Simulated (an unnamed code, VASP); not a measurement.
Two plane-wave programs on TaN

File INCAR:

```
ALGO = Normal ; EDIFF = 1E-6
ENCUT = 520 ; GGA = PE
ISIF = 2 ; ISMEAR = 0
LASPH = True ; LCHARG = False
LREAL = False ; LWAVE = False
NBANDS = 24 ; NELM = 100
PREC = Accurate ; SIGMA = 0.15
```

Contents of KPOINTS:

```
k-points
0
Gamma
  18 18 8
```

POSCAR

```
TaN
1.0
    3.2338889678      0.0000000000      0.0000000000
   -1.6169444839      2.8006299991      0.0000000000
    0.0000000000      0.0000000000      6.2612852460
Ta N
2 2
Direct
    0.3333333333      0.6666666667      0.0304880884
    0.6666666667      0.3333333333      0.5304880884
    0.3333333333      0.6666666667      0.3545119116
    0.6666666667      0.3333333333      0.8545119116
```

Input for the unnamed code:

```yaml
crystal:
  lattice:
    - [3.2338889678, 0.0, 0.0]
    - [-1.6169444839, 2.8006299991, 0.0]
    - [0.0, 0.0, 6.261285246]
  atoms:
    - { symbol: Ta, position: [0.3333333333, 0.6666666667, 0.0304880884] }
    - { symbol: Ta, position: [0.6666666667, 0.3333333333, 0.5304880884] }
    - { symbol: "N", position: [0.3333333333, 0.6666666667, 0.3545119116] }
    - { symbol: "N", position: [0.6666666667, 0.3333333333, 0.8545119116] }
basis:
  ecutwfc: 520.0
kpoints:
  mp_grid: { grid: [18, 18, 8] }
hamiltonian:
  xc: pbe
  pseudopotentials: { kind: paw, paw: { folder: soft_1 } }
scf:
  occupations: { method: gaussian, width: 0.15 }
output:
  forces: true
  stress: true
  eigenvalues: true
```

Alike in both runs: task single point; functional PBE; k mesh 18 × 18 × 8; occupations gaussian, width 0.15 eV; no spin polarisation.

|  | VASP | unnamed code |
| --- | --- | --- |
| version | VASP 6.6.1 | unnamed code |
| potentials or method | VASP PAW PBE potentials, release 64 (Ta_pv, N) | scalar-relativistic, plane waves, PAW |
| plane-wave cutoff (eV) | 520 | 520 |
| valence electrons in the cell | 32 | 36 |

```csv
,VASP,unnamed code,unnamed code less VASP
gap on the k mesh at the Fermi level (eV),none,none,-
pressure (GPa),-16.4,-16.8,-0.40
"traceless stress, the component that is largest in VASP (GPa)",-3.71,-3.96,-0.247
rms of the force components (eV/Å),0.043,0.052,+0.0089
```

Atom by atom the forces differ by 0.009 eV/Å (rms over components). A gap of «none» marks a metal or a gap that the smearing closes. With one functional, cell and mesh, what is left measures potentials, basis and numerics. VASP's potentials hold 32 valence electrons a cell and the unnamed code's 36, so a difference there can come from the potentials and not from the codes.

Spin-orbit coupling is off throughout.

How long it took:

|  | unnamed code | VASP |
| --- | --- | --- |
| wall time | 24 s | not given |
| run on | 2 threads | 1 core |
| processor | Arm Neoverse N1 | Intel Xeon 6975P-C (Granite Rapids) |
| launch command | `dft run input.yaml --threads 2 --pin off --max-ram 4096MiB --backend cpu --events-out ev --progress --plain --runs-dir out` | `mpirun -np 1 vasp_std > vasp.out` |

Each time is that of a single run on a shared host, so it is rough. A time includes anything else that the run computed. The unnamed code was a development build.
